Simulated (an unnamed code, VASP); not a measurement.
## Two plane-wave programs on ZnO

File POSCAR:

```
ZnO
1.0
    2.6882100000      0.0000000000      0.0000000000
    0.0000000000      2.6882100000      0.0000000000
    0.0000000000      0.0000000000      2.6882100000
Zn O
1 1
Direct
    0.0000000000      0.0000000000      0.0000000000
    0.5000000000      0.5000000000      0.5000000000
```

Contents of INCAR.step1:

```
SYSTEM = ZnO
ALGO = Normal
EDIFF = 1E-5
ENCUT = 600
GGA = PE
ISMEAR = -1
LASPH = .TRUE.
LCHARG = .FALSE.
LREAL = .FALSE.
LWAVE = .TRUE.
NBANDS = 16
NELM = 100
PREC = Accurate
SIGMA = 0.05
```

The input INCAR.step2:

```
SYSTEM = ZnO
ALGO = Normal
EDIFF = 1E-6
EDIFFG = -0.01
ENCUT = 600
GGA = PE
HFSCREEN = 0.2079
IBRION = 2
ISIF = 3
ISMEAR = -1
ISTART = 1
LASPH = .TRUE.
LCHARG = .FALSE.
LHFCALC = .TRUE.
LREAL = .FALSE.
LWAVE = .FALSE.
NELM = 100
NSW = 60
PREC = Accurate
PRECFOCK = Normal
SIGMA = 0.05
```

Contents of KPOINTS:

```
k-points
0
G
  5 5 5
  0 0 0
```

Contents of input:

```
crystal:
  lattice:
    - [2.68821, 0.0, 0.0]
    - [0.0, 2.68821, 0.0]
    - [0.0, 0.0, 2.68821]
  atoms:
    - { symbol: Zn, position: [0.0, 0.0, 0.0] }
    - { symbol: O, position: [0.5, 0.5, 0.5] }
hamiltonian:
  xc: hse06
  pseudopotentials: { kind: paw }
kpoints:
  mp_grid: { grid: [5, 5, 5] }
scf:
  occupations: { method: fermi_dirac, width: 0.05 }
output:
  forces: true
  stress: true
  eigenvalues: true
relax:
  f_tol: 0.01
  max_steps: 40
  cell: { stress_tol: 0.05 }
```

Alike in both runs: task relaxation of cell and atoms; functional HSE06; k mesh 5 × 5 × 5; occupations fermi-dirac, width 0.05 eV; no spin polarisation.

|  | VASP | unnamed code |
| --- | --- | --- |
| version | VASP 6.6.1 | unnamed code |
| potentials or method | VASP PAW PBE potentials, release 64 (Zn, O) | unnamed-code PAW |
| plane-wave cutoff (eV) | 600 | 420 |
| valence electrons in the cell | 18 | 18 |

|  | VASP | unnamed code | unnamed code less VASP |
| --- | --- | --- | --- |
| gap on the k mesh at the Fermi level, each at its own relaxed structure (eV) | 0.91 | 0.99 | +0.074 |
| relaxed volume (Å³/atom) | 9.31 | 9.27 | -0.044 |
| relaxed length of the cell vector where the two differ most in proportion (Å) | 2.650 | 2.646 | -0.0041 |

The k mesh is coarse, so the values compare programs but aren't converged. Noted on the unnamed code's run: odd divisions of the mesh miss points on the zone boundary, where band edges often lie, so the gap on the mesh can be too wide; the plane-wave basis is chosen anew once the cell has moved, so the energies of steps on either side of that aren't comparable.

Run times:

|  | VASP | unnamed code |
| --- | --- | --- |
| wall time | not given | 53 s |
| run on | 1 core | 2 threads |
| processor | AMD EPYC 7R13 (Zen 3) | AMD EPYC 7R13 (Zen 3) |
| GPUs | none | 1 NVIDIA H100 GPU |
| launch command | `mpirun -np 1 vasp_std > vasp.out` | not recorded |

Each time is that of a single run on a host shared with other jobs, which can slow it. The unnamed code's time covers its whole relaxation, of 7 steps. The unnamed code was a development build. These times show the scale of the cost.
